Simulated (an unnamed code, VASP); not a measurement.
RbCd: VASP beside the unnamed code

```
Rb Cd
1.0
     4.06528    0.00000    0.00000
     0.00000    4.06528    0.00000
     0.00000    0.00000    4.06528
Rb Cd
1 1
Cartesian
  2.0326 2.0326 2.0326
  0.0000 0.0000 0.0000
```

Change from the starting cell: species swapped into the TmRh type (Pm-3m, No. 221).

Alike in both runs: task relaxation of cell and atoms; functional PBE; k mesh 4 × 4 × 4; occupations gaussian, width 0.1 eV; no spin polarisation.

|  | VASP | unnamed code |
| --- | --- | --- |
| version | VASP 6.6.1 | unnamed code |
| potentials or method | VASP PAW PBE potentials, release 64 (Rb_sv, Cd) | scalar-relativistic, plane waves, PAW |
| plane-wave cutoff (eV) | 600 | 420 |
| valence electrons in the cell | 21 | 29 |

The unnamed code gave:

| Property | Result |
| --- | --- |
| gap on the k mesh at the Fermi level, each at its own relaxed structure (eV) | none |
| relaxed volume (Å³/atom) | 44.11 |
| relaxed length of the cell vector where the two differ most in proportion (Å) | 4.452 |

Question: Which values does VASP return?

Answer: gap on the k mesh at the Fermi level, each at its own relaxed structure (eV): none; relaxed volume (Å³/atom): 44.54; relaxed length of the cell vector where the two differ most in proportion (Å): 4.466.

A gap of «none» marks a metal or a gap that the smearing closes. VASP's potentials hold 21 valence electrons a cell and the unnamed code's 29, so a difference there can come from the potentials and not from the codes.

The k mesh is coarse, so the values compare programs but aren't converged. Noted on VASP's run: the volume moved by over 15 %.

Cost of the runs:

|  | VASP | unnamed code |
| --- | --- | --- |
| wall time | not given | 4.2 s |
| run on | 1 core | 1 thread |
| processor | Intel Xeon Platinum 8375C (Ice Lake) | Arm Neoverse V2 |
| launch command | `mpirun -np 1 vasp_std > vasp.out` | `dft run input.yaml --threads 1 --pin off --max-ram 2048MiB --backend cpu --events-out ev --progress --plain --runs-dir out` |

Each time is that of a single run on a shared host, so it is rough. The unnamed code's time covers its whole relaxation, of 5 steps. The unnamed code was a development build. These times show the scale of the cost.
